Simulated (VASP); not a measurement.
# Mg3Te2O (P-6m2) in VASP: notebook, part 2 of 2

VASP 6.6.1. The steps go on from the part before.

### 3 Single point, PBE

This run uses another cell than the first one, of 22.62 Å³/atom, 0.995 times its volume.

INCAR reads:

```
ALGO     = Normal         # electronic algorithm
EDIFF    = 1E-6           # SCF threshold, eV
ENCUT    = 600            # plane-wave cutoff, eV
GGA      = PE             # functional
GGA_COMPAT= F            
ISIF     = 2              # what is computed and relaxed
ISMEAR   = 0              # smearing method
LASPH    = T              # aspherical terms in the spheres
LCHARG   = F              # write CHGCAR
LREAL    = F              # projectors in reciprocal space
LWAVE    = F              # write WAVECAR
NBANDS   = 21             # bands
NELM     = 120            # most SCF steps
PREC     = Accurate       # precision mode
SIGMA    = 0.15           # smearing width, eV
```

KPOINTS reads:

```
k-points
0
Gamma
  3 3 2
```

POSCAR reads:

```
Mg3Te2O
1.0
    4.2553090367     -0.0000000029      0.0000000000
   -2.1276545158      3.6852057282      0.0000000000
    0.0000000000      0.0000000000      8.6553892111
Mg Te O
3 2 1
Direct
    0.0000000000      0.0000000000      0.5000000000
    0.6666666667      0.3333333333      0.0000000000
    0.6666666667      0.3333333333      0.5000000000
    0.3333333333      0.6666666667      0.2835455731
    0.3333333333      0.6666666667      0.7164544269
    0.0000000000      0.0000000000      0.0000000000
```

Potentials or basis: VASP PAW PBE potentials, release 64 (Mg, Te, O).

Run with:

```
cat potpaw_PBE.64/Mg/POTCAR potpaw_PBE.64/Te/POTCAR potpaw_PBE.64/O/POTCAR > POTCAR
mpirun -np 1 vasp_std > vasp.out
```

OUTCAR:

```text
EDIFF = 1E-6
   ENCUT = 600
   GGA = PE
   ISIF = 2
   ISMEAR = 0
   LASPH = T
   LREAL = F
   NELM = 120
   PREC = Accurate

 ion  position               nearest neighbor table
   1  0.000  0.000  0.500-   3 2.46   3 2.46   3 2.46   5 3.09   4 3.09   4 3.09   5 3.09   4 3.09
                             5 3.09
   2  0.667  0.333  0.000-   6 2.46   6 2.46   6 2.46   5 3.47   4 3.47   5 3.47   4 3.47   4 3.47
                             5 3.47
   3  0.667  0.333  0.500-   1 2.46   1 2.46   1 2.46   5 3.09   4 3.09   5 3.09   4 3.09   5 3.09
                             4 3.09
   4  0.333  0.667  0.284-   1 3.09   3 3.09   3 3.09   1 3.09   1 3.09   3 3.09   2 3.47   2 3.47
                             2 3.47
   5  0.333  0.667  0.716-   1 3.09   3 3.09   3 3.09   1 3.09   1 3.09   3 3.09   2 3.47   2 3.47
                             2 3.47
   6  0.000  0.000  0.000-   2 2.46   2 2.46   2 2.46

  LATTYP: Found a hexagonal cell.
 ALAT       =     4.2553090367
 C/A-ratio  =     2.0340212982

  Lattice vectors:

 A1 = (   4.2553090367,  -0.0000000029,   0.0000000000)
 A2 = (  -2.1276545158,   3.6852057282,   0.0000000000)
 A3 = (   0.0000000000,   0.0000000000,   8.6553892111)

Analysis of symmetry for initial positions (statically):
=====================================================================
 Subroutine PRICEL returns:
 Original cell was already a primitive cell.

 Routine SETGRP: Setting up the symmetry group for a
 hexagonal supercell.

 Subroutine GETGRP returns: Found 12 space group operations
 (whereof 12 operations were pure point group operations)
 out of a pool of 24 trial point group operations.

The static configuration has the point symmetry D_3h.

Analysis of symmetry for dynamics (positions and initial velocities):
=====================================================================
 Subroutine PRICEL returns:
 Original cell was already a primitive cell.

 Routine SETGRP: Setting up the symmetry group for a
 hexagonal supercell.

 Subroutine GETGRP returns: Found 12 space group operations
 (whereof 12 operations were pure point group operations)
 out of a pool of 24 trial point group operations.

The dynamic configuration has the point symmetry D_3h.

 Subroutine INISYM returns: Found 12 space group operations
 (whereof 12 operations are pure point group operations),
 and found     1 'primitive' translations

----------------------------------------------------------------------------------------

                                     Primitive cell

  volume of cell :     135.7311

  direct lattice vectors                    reciprocal lattice vectors
     4.255309037 -0.000000003  0.000000000     0.235000559  0.135677636  0.000000000
    -2.127654516  3.685205728  0.000000000     0.000000000  0.271355271  0.000000000
     0.000000000  0.000000000  8.655389211     0.000000000  0.000000000  0.115534955

  length of vectors
     4.255309037  4.255309037  8.655389211     0.271355271  0.271355271  0.115534955

  position of ions in fractional coordinates (direct lattice)
     0.000000000  0.000000000  0.500000000
     0.666666667  0.333333333  0.000000000
     0.666666667  0.333333333  0.500000000
     0.333333333  0.666666667  0.283545573
     0.333333333  0.666666667  0.716454427
     0.000000000  0.000000000  0.000000000

[... 36 lines left out ...]
            Coordinates               Weight
  0.000000  0.000000  0.000000      1.000000
  0.333333  0.000000  0.000000      6.000000
  0.333333  0.333333  0.000000      2.000000
  0.000000  0.000000  0.500000      1.000000
  0.333333  0.000000  0.500000      6.000000
  0.333333  0.333333  0.500000      2.000000
   k-points           NKPTS =      6   k-points in BZ     NKDIM =      6   number of bands    NBANDS=     21
   number of dos      NEDOS =    301   number of ions     NIONS =      6
   total plane-waves  NPLWV =  90720
   dimension x,y,z NGX =    36 NGY =   36 NGZ =   70
   dimension x,y,z NGXF=    72 NGYF=   72 NGZF=  140
   ions per type =               3   2   1
   NGX,Y,Z   is equivalent  to a cutoff of  14.06, 14.06, 13.45 a.u.
   NGXF,Y,Z  is equivalent  to a cutoff of  28.13, 28.13, 26.89 a.u.
 SYSTEM =  unknown system
   PREC   = accura    normal or accurate (medium, high low for compatibility)
   ISTART =      0    job   : 0-new  1-cont  2-samecut
   ICHARG =      2    charge: 1-file 2-atom 10-const
   ISPIN  =      1    spin polarized calculation?
   LNONCOLLINEAR =      F non collinear calculations
   LSORBIT =      F    spin-orbit coupling
   LASPH  =      T    aspherical Exc in radial PAW
   ENCUT  =  600.0 eV  44.10 Ry    6.64 a.u.   8.50  8.50 17.29*2*pi/ulx,y,z
   NELM   =    120;   NELMIN=  2; NELMDL= -5     # of ELM steps
   EDIFF  = 0.1E-05   stopping-criterion for ELM
   LREAL  =      F    real-space projection
   EDIFFG = 0.1E-04   stopping-criterion for IOM
   NSW    =      0    number of steps for IOM
   IBRION =     -1    ionic relax: 0-MD 1-quasi-New 2-CG
   NFREE  =      0    steps in history (QN), initial steepest desc. (CG)
   ISIF   =      2    stress and relaxation
   ISYM   =      2    0-nonsym 1-usesym 2-fastsym
   POTIM  = 0.5000    time-step for ionic-motion
   TEBEG  =    0.0;   TEEND  =   0.0 temperature during run
   PSTRESS=    0.0 pullay stress
   NELECT =      24.0000    total number of electrons
   NUPDOWN=      -1.0000    fix difference up-down
   EMIN   =  10.00;   EMAX   =-10.00  energy-range for DOS
   EFERMI =   0.00;   METHOD = LEGACY
   ISMEAR =     0;   SIGMA  =   0.15  broadening in eV -4-tet -1-fermi 0-gaus
   EFERMI_NEDOS =   21; number of points for ismear=-14 and -15
   IALGO  =     38    algorithm
   IMIX   =      4    mixing-type and parameters
     AMIX     =   0.40;   BMIX     =  1.00
     AMIX_MAG =   1.60;   BMIX_MAG =  1.00
  volume/ion in A,a.u.               =      22.62       152.66
  Fermi-wavevector in a.u.,A,eV,Ry     =   0.918866  1.736405 11.487595  0.844314
  Thomas-Fermi vector in A             =   2.043996
   LORBIT       =      0    0 simple, 1 ext, 2 COOP (PROOUT), +10 PAW based schemes
   GGA     = PE    functional components
   LHFCALC =     F    Hartree Fock is set to
   AEXX    =    0.0000 exact exchange contribution
   IVDW    =     0    specifies the selected vdW correction
   LEPSILON=     F    determine dielectric tensor
   LRPA    =     F    only Hartree local field effects (RPA)
 non-spin polarized calculation
 Gauss-broadening in eV      SIGMA  =   0.15
  energy-cutoff  :      600.00
  volume of cell :      135.73
 maximum number of plane-waves:      4589
 NGX is ok and might be reduce to    36
   NGX = 17   NGY = 17   NGZ = 35

 number of electron      24.0000000 magnetization

 Free energy of the ion-electron system (eV)
  ---------------------------------------------------
  ext. energy  EPLUGINS =         0.00000000
  ---------------------------------------------------
  free energy    TOTEN  =       -17.15927342 eV

  energy without entropy =      -17.14046599  energy(sigma->0) =      -17.14986970

 E-fermi :   4.3915     XC(G=0):  -9.0453

 val. band max:        4.3652244682   @ k =   0.0000   0.0000   0.0000
 cond. band min:       4.6778588698   @ k =   0.3333   0.0000   0.0000
 fundamental gap:      0.3126344015
 Fermi energy:         4.3914612605

 k-point     1 :       0.0000    0.0000    0.0000
  band No.  band energies     occupation
      1     -11.2378      2.00000
      2      -7.5991      2.00000
      3      -6.7562      2.00000
      4      -1.0640      2.00000
      5       1.9598      2.00000
      6       2.7199      2.00000
[... 133 lines left out ...]
     20      10.3781      0.00000
     21      11.4861      0.00000

------------------------ aborting loop because EDIFF is reached ----------------------------------------

  FORCE on cell =-STRESS in cart. coord.  units (eV):
  Direction    XX          YY          ZZ          XY          YZ          ZX
  --------------------------------------------------------------------------------------
  -------------------------------------------------------------------------------------
  Total        0.1020357      0.1020357      0.1585877      0.0000000      0.0000000      0.0000000
  in kB        1.2044346      1.2044346      1.8719776      0.0000000      0.0000000      0.0000000
  external PRESSURE =       1.4269489 kB  Pullay stress =       0.0000000 kB

 VOLUME and BASIS-vectors are now :
 -----------------------------------------------------------------------------
  energy-cutoff  :      600.00
  volume of cell :      135.73
      direct lattice vectors                 reciprocal lattice vectors
     4.255309037 -0.000000003  0.000000000     0.235000559  0.135677636  0.000000000
    -2.127654516  3.685205728  0.000000000     0.000000000  0.271355271  0.000000000
     0.000000000  0.000000000  8.655389211     0.000000000  0.000000000  0.115534955

 POSITION                                       TOTAL-FORCE (eV/Angst)
 -----------------------------------------------------------------------------------
      0.00000      0.00000      4.32769        -0.000000      0.000000     -0.000000
      2.12765      1.22840      0.00000        -0.000000      0.000000     -0.000000
      2.12765      1.22840      4.32769        -0.000000      0.000000     -0.000000
      0.00000      2.45680      2.45420         0.000000     -0.000000      0.055339
      0.00000      2.45680      6.20119         0.000000     -0.000000     -0.055339
      0.00000      0.00000      0.00000        -0.000000      0.000000     -0.000000
 -----------------------------------------------------------------------------------
    total drift:                                0.000000     -0.000000     -0.000000

  FREE ENERGIE OF THE ION-ELECTRON SYSTEM (eV)
  ---------------------------------------------------
  free  energy   TOTEN  =       -17.1592734172 eV

  energy  without entropy=      -17.1404659882  energy(sigma->0) =      -17.14986970
```

It took 74 s on 1 thread of AMD EPYC 7R13, shared host; peak memory 0.25 GiB.

Results:

```
Free energy   : -17.1593 eV
Pressure      : 0.1 GPa
Largest force : 0.055 eV/Å
```

Forces on the atoms (eV/Å):
```
Mg   0.000  0.000  0.000
Mg   0.000  0.000  0.000
Mg   0.000  0.000  0.000
Te   0.000  0.000  0.055
Te   0.000  0.000 -0.055
O    0.000  0.000  0.000
```

Levels at points of the mesh, in eV from the Fermi level:
```tsv
k point	band 8	band 9	band 10	band 11	band 12	band 13	band 14	band 15	band 16	band 17
(0.00, 0.00, 0.00)	-1.22	-1.22	-0.58	-0.58	-0.13	-0.03	1.95	1.95	2.75	3.10
(0.00, 0.00, 0.50)	-1.46	-1.46	-1.02	-0.54	-0.54	1.22	1.95	1.95	2.05	4.47
```

Caveat: the k points lie up to 0.57 Å⁻¹ apart; spin-orbit coupling is left out, which moves the levels of the heavy elements.
